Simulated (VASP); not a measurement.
**In16H (a cell with a defect): single point with PBE**

In16H (a cell with a defect):

```xyz
17
Lattice="6.7755 0.0000 -4.7879 -6.7755 0.0000 -4.7879 0.0000 6.7755 4.7879" Properties=species:S:1:pos:R:3 pbc="T T T"
In   -3.4432    0.0086   -4.7550
In   -0.0180    0.0294   -4.8146
In    3.4280   -0.0032   -4.7352
In   -4.9290    1.7211   -2.2656
In   -1.6353    1.7089   -2.3679
In   -0.0153    3.3289   -4.8137
In   -0.0278   -0.1531   -0.1274
In    1.6639    1.7115   -2.3672
In    5.0145    1.6945   -2.3464
In   -3.3530    3.4083    0.0390
In   -1.6989    5.1242   -2.4020
In   -0.0008    3.4533   -0.0464
In    1.6850    5.1369   -2.4265
In    3.3449    3.3928    0.0086
In   -1.7146    5.0467    2.3553
In    1.6969    5.0412    2.3416
H     0.2837    8.1901   -3.5939
```

| Item | Value |
| --- | --- |
| Program | VASP 6.6.1 |
| Task | single point |
| Functional | PBE |
| Potentials or basis | VASP PAW PBE potentials, release 64 (In_d, H) |
| Cutoff | 400 eV |
| k mesh | 4 × 4 × 4, shifted |
| Occupations | gaussian, width 0.1 eV |
| Spin | no spin polarisation |

| Quantity | Value |
| --- | --- |
| Pressure | 0.8 GPa |
| Largest force | 0.107 eV/Å |
| Band gap on the k mesh | zero (an odd number of electrons rules out a gap without spin polarisation) |

Forces in eV/Å, atoms in the order of the input:
```
In   0.002 -0.003  0.001
In   0.004  0.002  0.005
In   0.011 -0.001 -0.001
In   0.017 -0.010  0.005
In   0.005 -0.007  0.007
In   0.007 -0.005 -0.007
In   0.010 -0.017 -0.005
In  -0.002 -0.004 -0.005
In   0.007 -0.004 -0.002
In   0.006  0.001  0.005
In  -0.002 -0.004 -0.004
In   0.004 -0.006  0.002
In   0.003 -0.002 -0.001
In   0.004  0.002  0.004
In  -0.001 -0.006 -0.005
In   0.001 -0.011  0.001
H   -0.076  0.075  0.000
```

Stress tensor (GPa, compression positive):
```
 0.77 -0.03  0.07
-0.03  0.77  0.07
 0.07  0.07  0.71
```

Levels at points of the mesh, in eV from the Fermi level:
```tsv
k point	band 104	band 105	band 106	band 107	band 108	band 109
(0.12, 0.12, 0.12)	0.19	0.22	0.23	0.29	0.29	1.53
```

It took 14 min on 1 thread of Intel(R) Xeon(R) 6975P-C (Granite Rapids), on a shared host, peak memory 0.87 GiB.

Caveat: spin-orbit coupling is left out, which moves the levels of the heavy elements.
